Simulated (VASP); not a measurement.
# MnO (Fm-3m) in VASP: further runs

Runs on MnO. Level: PBE+U. Tasks: single point.

Program: VASP 6.6.1. These are calculated values, not measurements. Logs are shortened: lines on timing, memory, paths and dates and some standing lists are left out, and cuts for length are marked.

## Step 1: The cell of the first run

It takes space group Fm-3m (No. 225, cubic). Conventional cell: a = 4.462 Å, b = 4.462 Å, c = 4.462 Å, α = 90.00°, β = 90.00°, γ = 90.00°. Within 3.0 Å of Mn (site symmetry m-3m) lie 6 O at 2.23 Å. O (site symmetry m-3m) has 6 Mn at 2.23 Å within 3.0 Å.

## Step 2: Single point, PBE+U, collinear spin, ferromagnetic start

The input, INCAR:

```
PREC = Accurate
ENCUT = 600
EDIFF = 1E-6
ISMEAR = 0
SIGMA = 0.0926
LREAL = F
LASPH = T
NELM = 200
ALGO = Normal
ISIF = 2
LWAVE = F
LCHARG = F
ISPIN = 2
MAGMOM = 1 0
LORBIT = 11
LMAXMIX = 4
LDAU = T
LDAUTYPE = 2
LDAUL = 2 -1
LDAUU = 4.49 0
LDAUJ = 0 0
LDAUPRINT = 1
GGA = PE
NBANDS = 20
GGA_COMPAT = F
```

The input, KPOINTS:

```
regular mesh
0
Gamma
  9 9 9
```

The input, POSCAR:

```
MnO
1.0
    0.0000000000      2.2307807200      2.2307807200
    2.2307807200      0.0000000000      2.2307807200
    2.2307807200      2.2307807200      0.0000000000
Mn O
1 1
Direct
    0.0000000000      0.0000000000      0.0000000000
    0.5000000000      0.5000000000      0.5000000000
```

Potentials or basis: VASP PAW PBE potentials, release 64 (Mn_pv, O).

Command:

```
$ cat potpaw_PBE.64/Mn_pv/POTCAR potpaw_PBE.64/O/POTCAR > POTCAR
$ mpirun -np 1 vasp_std > vasp.out
```

OUTCAR:

```text
PREC = Accurate
   ENCUT = 600
   EDIFF = 1E-6
   ISMEAR = 0
   LREAL = F
   LASPH = T
   NELM = 200
   ISIF = 2
   ISPIN = 2
   LORBIT = 11
   GGA = PE

 ion  position               nearest neighbor table
   1  0.000  0.000  0.000-   2 2.23   2 2.23   2 2.23   2 2.23   2 2.23   2 2.23
   2  0.500  0.500  0.500-   1 2.23   1 2.23   1 2.23   1 2.23   1 2.23   1 2.23

  LATTYP: Found a face centered cubic cell.
 ALAT       =     4.4615614400

  Lattice vectors:

 A1 = (   0.0000000000,   2.2307807200,   2.2307807200)
 A2 = (   2.2307807200,   0.0000000000,   2.2307807200)
 A3 = (   2.2307807200,   2.2307807200,   0.0000000000)

Analysis of symmetry for initial positions (statically):
=====================================================================
 Subroutine PRICEL returns:
 Original cell was already a primitive cell.

 Routine SETGRP: Setting up the symmetry group for a
 face centered cubic supercell.

 Subroutine GETGRP returns: Found 48 space group operations
 (whereof 48 operations were pure point group operations)
 out of a pool of 48 trial point group operations.

The static configuration has the point symmetry O_h .

Analysis of symmetry for dynamics (positions and initial velocities):
=====================================================================
 Subroutine PRICEL returns:
 Original cell was already a primitive cell.

 Routine SETGRP: Setting up the symmetry group for a
 face centered cubic supercell.

 Subroutine GETGRP returns: Found 48 space group operations
 (whereof 48 operations were pure point group operations)
 out of a pool of 48 trial point group operations.

The dynamic configuration has the point symmetry O_h .

Analysis of structural, dynamic, and magnetic symmetry:
=====================================================================
 Subroutine PRICEL returns:
 Original cell was already a primitive cell.

 Routine SETGRP: Setting up the symmetry group for a
 face centered cubic supercell.

 Subroutine GETGRP returns: Found 48 space group operations
 (whereof 48 operations were pure point group operations)
 out of a pool of 48 trial point group operations.

The overall configuration has the point symmetry O_h .

 Subroutine INISYM returns: Found 48 space group operations
 (whereof 48 operations are pure point group operations),
 and found     1 'primitive' translations

----------------------------------------------------------------------------------------

                                     Primitive cell

  volume of cell :      22.2024

  direct lattice vectors                    reciprocal lattice vectors
     0.000000000  2.230780720  2.230780720    -0.224136777  0.224136777  0.224136777
     2.230780720  0.000000000  2.230780720     0.224136777 -0.224136777  0.224136777
     2.230780720  2.230780720  0.000000000     0.224136777  0.224136777 -0.224136777

  length of vectors
     3.154800349  3.154800349  3.154800349     0.388216285  0.388216285  0.388216285

  position of ions in fractional coordinates (direct lattice)
     0.000000000  0.000000000  0.000000000
     0.500000000  0.500000000  0.500000000

  ion indices of the primitive-cell ions
   primitive index   ion index
                 1           1
                 2           2

----------------------------------------------------------------------------------------

 KPOINTS: regular mesh

Automatic generation of k-mesh.
 Grid dimensions read from file:
 generate k-points for:    9    9    9
[... 58 lines left out ...]
   ISPIN  =      2    spin polarized calculation?
   LNONCOLLINEAR =      F non collinear calculations
   LSORBIT =      F    spin-orbit coupling
   LASPH  =      T    aspherical Exc in radial PAW
   ENCUT  =  600.0 eV  44.10 Ry    6.64 a.u.   6.30  6.30  6.30*2*pi/ulx,y,z
   NELM   =    200;   NELMIN=  2; NELMDL= -5     # of ELM steps
   EDIFF  = 0.1E-05   stopping-criterion for ELM
   LREAL  =      F    real-space projection
   EDIFFG = 0.1E-04   stopping-criterion for IOM
   NSW    =      0    number of steps for IOM
   IBRION =     -1    ionic relax: 0-MD 1-quasi-New 2-CG
   NFREE  =      0    steps in history (QN), initial steepest desc. (CG)
   ISIF   =      2    stress and relaxation
   ISYM   =      2    0-nonsym 1-usesym 2-fastsym
   POTIM  = 0.5000    time-step for ionic-motion
   TEBEG  =    0.0;   TEEND  =   0.0 temperature during run
   PSTRESS=    0.0 pullay stress
   NELECT =      19.0000    total number of electrons
   NUPDOWN=      -1.0000    fix difference up-down
   EMIN   =  10.00;   EMAX   =-10.00  energy-range for DOS
   EFERMI =   0.00;   METHOD = LEGACY
   ISMEAR =     0;   SIGMA  =   0.09  broadening in eV -4-tet -1-fermi 0-gaus
   EFERMI_NEDOS =   21; number of points for ismear=-14 and -15
   IALGO  =     38    algorithm
   IMIX   =      4    mixing-type and parameters
     AMIX     =   0.40;   BMIX     =  1.00
     AMIX_MAG =   1.60;   BMIX_MAG =  1.00
  volume/ion in A,a.u.               =      11.10        74.91
  Fermi-wavevector in a.u.,A,eV,Ry     =   1.554268  2.937140 32.868247  2.415748
  Thomas-Fermi vector in A             =   2.658378
   LORBIT       =     11    0 simple, 1 ext, 2 COOP (PROOUT), +10 PAW based schemes
 LDA+U is selected, type is set to LDAUTYPE =  2
   angular momentum for each species LDAUL =     2   -1
   U (eV)           for each species LDAUU =   4.5  0.0
   J (eV)           for each species LDAUJ =   0.0  0.0
   GGA     = PE    functional components
   LHFCALC =     F    Hartree Fock is set to
   AEXX    =    0.0000 exact exchange contribution
   IVDW    =     0    specifies the selected vdW correction
   LEPSILON=     F    determine dielectric tensor
   LRPA    =     F    only Hartree local field effects (RPA)
 spin polarized calculation
 Gauss-broadening in eV      SIGMA  =   0.09
  energy-cutoff  :      600.00
  volume of cell :       22.20
 maximum number of plane-waves:       751
 NGX is ok and might be reduce to    28

atom =   1  type =  1  l = 2

 onsite density matrix

spin component  1

  0.9423 -0.0000 -0.0000  0.0000 -0.0000
 -0.0000  0.9423 -0.0000 -0.0000  0.0000
 -0.0000 -0.0000  0.9779  0.0000  0.0000
  0.0000 -0.0000  0.0000  0.9423  0.0000
 -0.0000  0.0000  0.0000  0.0000  0.9779

spin component  2

  0.0177  0.0000 -0.0000 -0.0000  0.0000
  0.0000  0.0177  0.0000 -0.0000  0.0000
 -0.0000  0.0000  0.0689  0.0000 -0.0000
 -0.0000 -0.0000  0.0000  0.0177 -0.0000
  0.0000  0.0000 -0.0000 -0.0000  0.0689

 occupancies and eigenvectors

  o =  0.0177  v =  0.0000  0.0000  0.0000  0.0000  0.0000  0.0050 -0.7374  0.0000 -0.6754 -0.0000      0.0000  0.0000  0.0000  0.0000  0.0000  0.0000  0.0000  0.0000  0.0000  0.0000
  o =  0.0177  v =  0.0000  0.0000  0.0000  0.0000  0.0000  0.0223 -0.6752  0.0000  0.7373  0.0000      0.0000  0.0000  0.0000  0.0000  0.0000  0.0000  0.0000  0.0000  0.0000  0.0000
  o =  0.0177  v =  0.0000  0.0000  0.0000  0.0000  0.0000  0.9997  0.0187  0.0000 -0.0131 -0.0000      0.0000  0.0000  0.0000  0.0000  0.0000  0.0000  0.0000  0.0000  0.0000  0.0000
  o =  0.0689  v =  0.0000  0.0000  0.0000  0.0000  0.0000  0.0000  0.0000  0.0235 -0.0000  0.9997      0.0000  0.0000  0.0000  0.0000  0.0000  0.0000  0.0000  0.0000  0.0000  0.0000
  o =  0.0689  v =  0.0000  0.0000  0.0000  0.0000  0.0000 -0.0000  0.0000  0.9997 -0.0000 -0.0235      0.0000  0.0000  0.0000  0.0000  0.0000  0.0000  0.0000  0.0000  0.0000  0.0000
  o =  0.9423  v =  1.0000  0.0000  0.0000  0.0000  0.0000  0.0000  0.0000  0.0000  0.0000  0.0000      0.0000  0.0000  0.0000  0.0000  0.0000  0.0000  0.0000  0.0000  0.0000  0.0000
  o =  0.9423  v =  0.0000 -0.9615  0.0000 -0.2750 -0.0000  0.0000  0.0000  0.0000  0.0000  0.0000      0.0000  0.0000  0.0000  0.0000  0.0000  0.0000  0.0000  0.0000  0.0000  0.0000
  o =  0.9423  v =  0.0000  0.2750  0.0000 -0.9615  0.0000  0.0000  0.0000  0.0000  0.0000  0.0000      0.0000  0.0000  0.0000  0.0000  0.0000  0.0000  0.0000  0.0000  0.0000  0.0000
  o =  0.9779  v =  0.0000  0.0000  0.0243  0.0000 -0.9997  0.0000  0.0000  0.0000  0.0000  0.0000      0.0000  0.0000  0.0000  0.0000  0.0000  0.0000  0.0000  0.0000  0.0000  0.0000
  o =  0.9779  v =  0.0000  0.0000  0.9997  0.0000  0.0243  0.0000  0.0000  0.0000  0.0000  0.0000      0.0000  0.0000  0.0000  0.0000  0.0000  0.0000  0.0000  0.0000  0.0000  0.0000

 number of electron      18.9999994 magnetization       4.9996763

 Free energy of the ion-electron system (eV)
  ---------------------------------------------------
  ext. energy  EPLUGINS =         0.00000000
  ---------------------------------------------------
  free energy    TOTEN  =       -15.35488609 eV

  energy without entropy =      -15.35488040  energy(sigma->0) =      -15.35488325

 E-fermi :   6.7999     XC(G=0): -11.7389

 val. band max:        6.5836920686   @ k =   0.4444   0.0000   0.0000
 cond. band min:       6.9523322464   @ k =   0.0000   0.0000   0.0000
 fundamental gap:      0.3686401778
 Fermi energy:         6.7999464360

 spin component 1

 k-point     1 :       0.0000    0.0000    0.0000
  band No.  band energies     occupation
      1     -42.9896      1.00000
      2     -42.9896      1.00000
      3     -42.9896      1.00000
      4     -12.4611      1.00000
      5       2.3566      1.00000
      6       2.3566      1.00000
[... 1097 lines left out ...]
     19      34.2362      0.00000
     20      35.8073      0.00000

 [... further k-points ...]
[... 5 lines left out ...]
  --------------------------------------------------------------------------------------
  -------------------------------------------------------------------------------------
  Total        0.8304575      0.8304575      0.8304575      0.0000000     -0.0000000      0.0000000
  in kB       59.9276665     59.9276665     59.9276665      0.0000000     -0.0000000      0.0000000
  external PRESSURE =      59.9276665 kB  Pullay stress =       0.0000000 kB

 VOLUME and BASIS-vectors are now :
 -----------------------------------------------------------------------------
  energy-cutoff  :      600.00
  volume of cell :       22.20
      direct lattice vectors                 reciprocal lattice vectors
     0.000000000  2.230780720  2.230780720    -0.224136777  0.224136777  0.224136777
     2.230780720  0.000000000  2.230780720     0.224136777 -0.224136777  0.224136777
     2.230780720  2.230780720  0.000000000     0.224136777  0.224136777 -0.224136777

 POSITION                                       TOTAL-FORCE (eV/Angst)
 -----------------------------------------------------------------------------------
      0.00000      0.00000      0.00000         0.000000     -0.000000      0.000000
      2.23078      2.23078      2.23078         0.000000      0.000000     -0.000000
 -----------------------------------------------------------------------------------
    total drift:                                0.000000      0.000000      0.000000

  FREE ENERGIE OF THE ION-ELECTRON SYSTEM (eV)
  ---------------------------------------------------
  free  energy   TOTEN  =       -15.3548860912 eV

  energy  without entropy=      -15.3548803989  energy(sigma->0) =      -15.35488325

 total charge

# of ion       s       p       d       tot
------------------------------------------
    1        0.206   6.181   4.954  11.341
    2        1.551   3.455   0.000   5.006
--------------------------------------------------
tot          1.757   9.636   4.954  16.347

 magnetization (x)

# of ion       s       p       d       tot
------------------------------------------
    1        0.033   0.026   4.582   4.641
    2        0.022   0.120   0.000   0.143
--------------------------------------------------
tot          0.055   0.147   4.582   4.783
```

It took 81 s on 1 thread of Intel Xeon 8481C, shared host; peak memory 0.19 GiB.

What came out:

```yaml
Free_energy: -15.3549 eV
Pressure: 6.0 GPa
Band_gap_on_the_k_mesh: 0.37 eV (least direct gap 2.62 eV)
Net_moment: 5.00 μB per cell
Site_moments: Mn +4.64; O +0.14 μB
Valence_electrons_inside_the_program's_atomic_spheres: Mn 11.34; O 5.01
```

Levels at points of the mesh, in eV from the valence-band top:
Spin up:
| k point | band 8 | band 9 | band 10 | band 11 | band 12 | band 13 | band 14 | band 15 | band 16 | band 17 |
| --- | --- | --- | --- | --- | --- | --- | --- | --- | --- | --- |
| (0.00, 0.00, 0.00) | -3.93 | -3.93 | -2.53 | -2.53 | -2.53 | 0.37 | 14.79 | 16.35 | 16.35 | 16.35 |
Spin down:
```
           k point  band 5  band 6  band 7  band 8  band 9  band 10
(0.00, 0.00, 0.00)   -2.25   -2.25   -2.25    1.73    3.64     3.64
```

Eigenvalues of the final occupation matrices:
```csv
site,spin,trace,eigenvalues
site 1 d,1,4.78,0.94 0.94 0.94 0.98 0.98
site 1 d,2,0.19,0.02 0.02 0.02 0.07 0.07
```

Caveat: the cell stands under pressure; an odd mesh through Γ misses points on the zone boundary, where band edges can lie; a cell with one magnetic atom can't hold antiferromagnetic order, which such compounds often take. The state reached can hang on the start; a lower one may exist.

(Continued in part 2 of 2.)
